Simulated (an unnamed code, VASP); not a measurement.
## AlGa3N4: VASP beside the unnamed code

```
Al Ga N
1.0
     4.46763    0.00000    0.00000
     0.00000    4.46763    0.00000
     0.00000    0.00000    4.46763
Al Ga N
1 3 4
Direct
  0.00000 0.00000 0.00000
  0.50000 0.50000 0.00000
  0.50000 0.00000 0.50000
  0.00000 0.50000 0.50000
  0.75503 0.70755 0.29245
  0.75503 0.24497 0.75503
  0.24497 0.75503 0.75503
  0.24497 0.24497 0.24497
```

Alike in both runs: task single point; functional PBEsol; k mesh 6 × 6 × 6; occupations gaussian, width 0.05 eV; no spin polarisation.

```csv
,VASP,unnamed code
version,VASP 6.6.1,unnamed code
potentials or method,"VASP PAW PBE potentials, release 64 (Al, Ga_d, N)","scalar-relativistic, plane waves, PAW"
plane-wave cutoff (eV),520,420
valence electrons in the cell,62,62
```

The unnamed code gave:

* gap on the k mesh at the Fermi level (eV): 2.09
* least direct gap on the mesh (eV): 2.09
* pressure (GPa): 3.2
* traceless stress, the component that is largest in VASP (GPa): 4.41
* rms of the force components (eV/Å): 1.657

**Question.** What did VASP give for the same quantities?

**Answer.** gap on the k mesh at the Fermi level (eV): 2.11; least direct gap on the mesh (eV): 2.11; pressure (GPa): 3.0; traceless stress, the component that is largest in VASP (GPa): 4.32; rms of the force components (eV/Å): 1.634.

VASP's potentials were made for PBE, not for PBEsol. Atom by atom the forces differ by 0.027 eV/Å (rms over components).

Run times:

- unnamed code: 23 s of wall time on 2 threads of an Intel Xeon at 2.5 GHz (Skylake/Cascade Lake), started by `dft run input.yaml --threads 2 --pin off --max-ram 5120MiB --backend cpu --events-out ev --progress --plain --runs-dir out`.

Each run was timed once on a host shared with other jobs, which can slow it. A time includes anything else that the run computed. The unnamed code was a development build.
